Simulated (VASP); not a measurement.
# C in VASP: notebook, part 2 of 2

VASP 6.6.1. Earlier steps stand in the parts before.

## (3) Single point, PBE+D3(BJ)

Contents of INCAR:

```
SYSTEM = C
ALGO     = Normal         ! electronic algorithm
DIPOL    = 0.5 0.5 0.235
EDIFF    = 1E-6           ! SCF threshold, eV
ENCUT    = 520            ! plane-wave cutoff, eV
GGA      = PE             ! functional
GGA_COMPAT= .False.      
IDIPOL   = 3            
ISIF     = 2              ! what is computed and relaxed
ISMEAR   = 0              ! smearing method
IVDW     = 12             ! dispersion correction
LASPH    = .True.         ! aspherical terms in the spheres
LCHARG   = .False.        ! write CHGCAR
LDIPOL   = .True.       
LREAL    = .False.        ! projectors in reciprocal space
LWAVE    = .False.        ! write WAVECAR
NBANDS   = 26             ! bands
NELM     = 120            ! most SCF steps
NELMDL   = -8           
PREC     = Accurate       ! precision mode
SIGMA    = 0.1            ! smearing width, eV
```

Contents of KPOINTS:

```
k-points
0
Gamma
  6 6 1
  0 0 0
```

Contents of POSCAR:

```
C
1.0
    4.9314011428      0.0000000001      0.0000000000
   -2.4657005715      4.2707186659      0.0000000000
    0.0000000000      0.0000000000     17.0000000000
C
8
Direct
    0.1666666667      0.3333333333      0.2352941176
    0.1666666667      0.8333333333      0.2352941176
    0.6666666667      0.3333333333      0.2352941176
    0.6666666667      0.8333333333      0.2352941176
    0.3333333333      0.1666666667      0.2352941176
    0.3333333333      0.6666666667      0.2352941176
    0.8333333333      0.1666666667      0.2352941176
    0.8333333333      0.6666666667      0.2352941176
```

Potentials or basis: VASP PAW PBE potentials, release 64 (C).

On the command line:

```bash
$ cat potpaw_PBE.64/C/POTCAR > POTCAR
$ mpirun -np 1 vasp_std > vasp.out
```

OUTCAR:

```text
SYSTEM = C
   EDIFF = 1E-6
   ENCUT = 520
   GGA = PE
   ISIF = 2
   ISMEAR = 0
   IVDW = 12
   LASPH = .True.
   LREAL = .False.
   NELM = 120
   NELMDL = -8
   PREC = Accurate
 IVDW          = 12

 ion  position               nearest neighbor table
   1  0.167  0.333  0.235-   5 1.42   7 1.42   6 1.42
   2  0.167  0.833  0.235-   6 1.42   8 1.42   5 1.42
   3  0.667  0.333  0.235-   7 1.42   5 1.42   8 1.42
   4  0.667  0.833  0.235-   8 1.42   6 1.42   7 1.42
   5  0.333  0.167  0.235-   1 1.42   3 1.42   2 1.42
   6  0.333  0.667  0.235-   2 1.42   4 1.42   1 1.42
   7  0.833  0.167  0.235-   3 1.42   1 1.42   4 1.42
   8  0.833  0.667  0.235-   4 1.42   2 1.42   3 1.42
[... 7 lines left out ...]
 A1 = (   4.9314011428,   0.0000000001,   0.0000000000)
 A2 = (  -2.4657005715,   4.2707186659,   0.0000000000)
 A3 = (   0.0000000000,   0.0000000000,  17.0000000000)

Analysis of symmetry for initial positions (statically):
=====================================================================
 Subroutine PRICEL returns following result:

  LATTYP: Found a hexagonal cell.
 ALAT       =     2.4657005714
 C/A-ratio  =     6.8945922296

  Lattice vectors:

 A1 = (   2.4657005714,   0.0000000001,   0.0000000000)
 A2 = (  -1.2328502858,   2.1353593329,   0.0000000000)
 A3 = (   0.0000000000,   0.0000000000,  17.0000000000)

   4 primitive cells build up your supercell.

 Routine SETGRP: Setting up the symmetry group for a
 hexagonal supercell.

 Subroutine GETGRP returns: Found 24 space group operations
 (whereof 12 operations were pure point group operations)
 out of a pool of 24 trial point group operations.

The static configuration has the point symmetry C_6v.
 The point group associated with its full space group is D_6h.

Analysis of symmetry for dynamics (positions and initial velocities):
=====================================================================
 Subroutine PRICEL returns following result:

  LATTYP: Found a hexagonal cell.
 ALAT       =     2.4657005714
 C/A-ratio  =     6.8945922296

  Lattice vectors:

 A1 = (   2.4657005714,   0.0000000001,   0.0000000000)
 A2 = (  -1.2328502858,   2.1353593329,   0.0000000000)
 A3 = (   0.0000000000,   0.0000000000,  17.0000000000)

   4 primitive cells build up your supercell.

 Routine SETGRP: Setting up the symmetry group for a
 hexagonal supercell.

 Subroutine GETGRP returns: Found 24 space group operations
 (whereof 12 operations were pure point group operations)
 out of a pool of 24 trial point group operations.

The dynamic configuration has the point symmetry C_6v.
 The point group associated with its full space group is D_6h.

 Subroutine INISYM returns: Found 24 space group operations
 (whereof 12 operations are pure point group operations),
 and found     4 'primitive' translations

----------------------------------------------------------------------------------------

                                     Primitive cell

  volume of cell :      89.5077

  direct lattice vectors                    reciprocal lattice vectors
     2.465700571  0.000000000  0.000000000     0.405564249  0.234152628  0.000000000
    -1.232850286  2.135359333  0.000000000    -0.000000000  0.468305256  0.000000000
     0.000000000  0.000000000 17.000000000     0.000000000  0.000000000  0.058823529

[... 49 lines left out ...]
   total plane-waves  NPLWV = 201600
   dimension x,y,z NGX =    40 NGY =   40 NGZ =  126
   dimension x,y,z NGXF=    80 NGYF=   80 NGZF=  252
   ions per type =               8
   NGX,Y,Z   is equivalent  to a cutoff of  13.48, 13.48, 12.32 a.u.
   NGXF,Y,Z  is equivalent  to a cutoff of  26.97, 26.97, 24.64 a.u.
 SYSTEM =  C
   PREC   = accura    normal or accurate (medium, high low for compatibility)
   ISTART =      0    job   : 0-new  1-cont  2-samecut
   ICHARG =      2    charge: 1-file 2-atom 10-const
   ISPIN  =      1    spin polarized calculation?
   LNONCOLLINEAR =      F non collinear calculations
   LSORBIT =      F    spin-orbit coupling
   LASPH  =      T    aspherical Exc in radial PAW
   ENCUT  =  520.0 eV  38.22 Ry    6.18 a.u.   9.17  9.17 31.61*2*pi/ulx,y,z
   NELM   =    120;   NELMIN=  2; NELMDL= -8     # of ELM steps
   EDIFF  = 0.1E-05   stopping-criterion for ELM
   LREAL  =      F    real-space projection
   EDIFFG = 0.1E-04   stopping-criterion for IOM
   NSW    =      0    number of steps for IOM
   IBRION =     -1    ionic relax: 0-MD 1-quasi-New 2-CG
   NFREE  =      0    steps in history (QN), initial steepest desc. (CG)
   ISIF   =      2    stress and relaxation
   ISYM   =      2    0-nonsym 1-usesym 2-fastsym
   POTIM  = 0.5000    time-step for ionic-motion
   TEBEG  =    0.0;   TEEND  =   0.0 temperature during run
   PSTRESS=    0.0 pullay stress
   NELECT =      32.0000    total number of electrons
   NUPDOWN=      -1.0000    fix difference up-down
   EMIN   =  10.00;   EMAX   =-10.00  energy-range for DOS
   EFERMI =   0.00;   METHOD = LEGACY
   ISMEAR =     0;   SIGMA  =   0.10  broadening in eV -4-tet -1-fermi 0-gaus
   EFERMI_NEDOS =   21; number of points for ismear=-14 and -15
   IALGO  =     38    algorithm
   IMIX   =      4    mixing-type and parameters
     AMIX     =   0.40;   BMIX     =  1.00
     AMIX_MAG =   1.60;   BMIX_MAG =  1.00
  volume/ion in A,a.u.               =      44.75       302.01
  Fermi-wavevector in a.u.,A,eV,Ry     =   0.731956  1.383196  7.289444  0.535759
  Thomas-Fermi vector in A             =   1.824300
   LORBIT       =      0    0 simple, 1 ext, 2 COOP (PROOUT), +10 PAW based schemes
   GGA     = PE    functional components
   LHFCALC =     F    Hartree Fock is set to
   AEXX    =    0.0000 exact exchange contribution
   IVDW    =    12    specifies the selected vdW correction
   LEPSILON=     F    determine dielectric tensor
   LRPA    =     F    only Hartree local field effects (RPA)
 non-spin polarized calculation
 Gauss-broadening in eV      SIGMA  =   0.10
  energy-cutoff  :      520.00
  volume of cell :      358.03
 maximum number of plane-waves:      9678
 NGX is ok and might be reduce to    40

 dipolmoment           0.000000      0.000000      0.000087 electrons x Angstroem

 number of electron      31.9999997 magnetization

 dipolmoment           0.000000      0.000000     -0.000000 electrons x Angstroem

 Free energy of the ion-electron system (eV)
  ---------------------------------------------------
  ext. energy  EPLUGINS =         0.00000000
  ---------------------------------------------------
  free energy    TOTEN  =       -73.78375749 eV

  energy without entropy =      -73.77748871  energy(sigma->0) =      -73.78062310

 E-fermi :  -2.4764     XC(G=0):  -2.5300

 val. band max:       -2.4763757384   @ k =   0.3333   0.3333   0.0000
 cond. band min:      -2.4763757282   @ k =   0.3333   0.3333   0.0000
 fundamental gap:      0.0000000103
 Fermi energy:        -2.4763757333

 k-point     1 :       0.0000    0.0000    0.0000
  band No.  band energies     occupation
      1     -22.0017      2.00000
      2     -16.7591      2.00000
      3     -16.7591      2.00000
      4     -16.7591      2.00000
      5     -15.7179      2.00000
      6     -15.7179      2.00000
[... 192 lines left out ...]
     25       4.3067      0.00000
     26       4.3067      0.00000

------------------------ aborting loop because EDIFF is reached ----------------------------------------

 vacuum level on the upper side and lower side of the slab       (xc-potential included)        -0.078        -0.079

 Edisp (eV)   -0.70930

 E8    (eV) :    -0.2218

  FORCE on cell =-STRESS in cart. coord.  units (eV):
  Direction    XX          YY          ZZ          XY          YZ          ZX
  --------------------------------------------------------------------------------------
  -------------------------------------------------------------------------------------
  Total       0.34399     0.34399    -0.04615    -0.00000     0.00000     0.00000
  in kB       1.53934     1.53934    -0.20653    -0.00000     0.00000     0.00000
  external pressure =        0.96 kB  Pullay stress =        0.00 kB

 VOLUME and BASIS-vectors are now :
 -----------------------------------------------------------------------------
  energy-cutoff  :      520.00
  volume of cell :      358.03
      direct lattice vectors                 reciprocal lattice vectors
     4.931401143  0.000000000  0.000000000     0.202782124  0.117076314  0.000000000
    -2.465700572  4.270718666  0.000000000    -0.000000000  0.234152628  0.000000000
     0.000000000  0.000000000 17.000000000     0.000000000  0.000000000  0.058823529

 POSITION                                       TOTAL-FORCE (eV/Angst)
 -----------------------------------------------------------------------------------
      0.00000      1.42357      4.00000         0.000000      0.000000     -0.000000
     -1.23285      3.55893      4.00000         0.000000      0.000000     -0.000000
      2.46570      1.42357      4.00000         0.000000     -0.000000     -0.000000
      1.23285      3.55893      4.00000        -0.000000     -0.000000      0.000000
      1.23285      0.71179      4.00000         0.000000      0.000000      0.000000
     -0.00000      2.84715      4.00000        -0.000000     -0.000000      0.000000
      3.69855      0.71179      4.00000        -0.000000     -0.000000      0.000000
      2.46570      2.84715      4.00000        -0.000000     -0.000000     -0.000000
 -----------------------------------------------------------------------------------
    total drift:                                0.000000      0.000000     -0.000013

  FREE ENERGIE OF THE ION-ELECTRON SYSTEM (eV)
  ---------------------------------------------------
  free  energy   TOTEN  =       -74.4930610700 eV

  energy  without entropy=      -74.4867922969  energy(sigma->0) =      -74.48992668

 vacuum level on the upper side and lower side of the slab         1.717         1.718
```

Run time: 2 min. Hardware: 1 thread of Intel Xeon 8481C, shared host; peak memory 0.46 GiB.

What came out:

| Property | Result |
| --- | --- |
| Free energy | -74.4931 eV |
| Band gap on the k mesh | zero (filled and empty bands touch) |
| Dispersion energy per atom | -0.089 eV |

Levels at points of the mesh, in eV from the Fermi level:
| k point | band 12 | band 13 | band 14 | band 15 | band 16 | band 17 | band 18 | band 19 | band 20 | band 21 |
| --- | --- | --- | --- | --- | --- | --- | --- | --- | --- | --- |
| (0.00, 0.00, 0.00) | -3.05 | -3.05 | -2.36 | -2.36 | -2.36 | 1.68 | 1.68 | 1.68 | 3.26 | 4.10 |
| (0.50, 0.00, 0.00) | -5.89 | -5.06 | -5.06 | -2.74 | -2.74 | 2.82 | 2.82 | 5.26 | 5.26 | 6.10 |
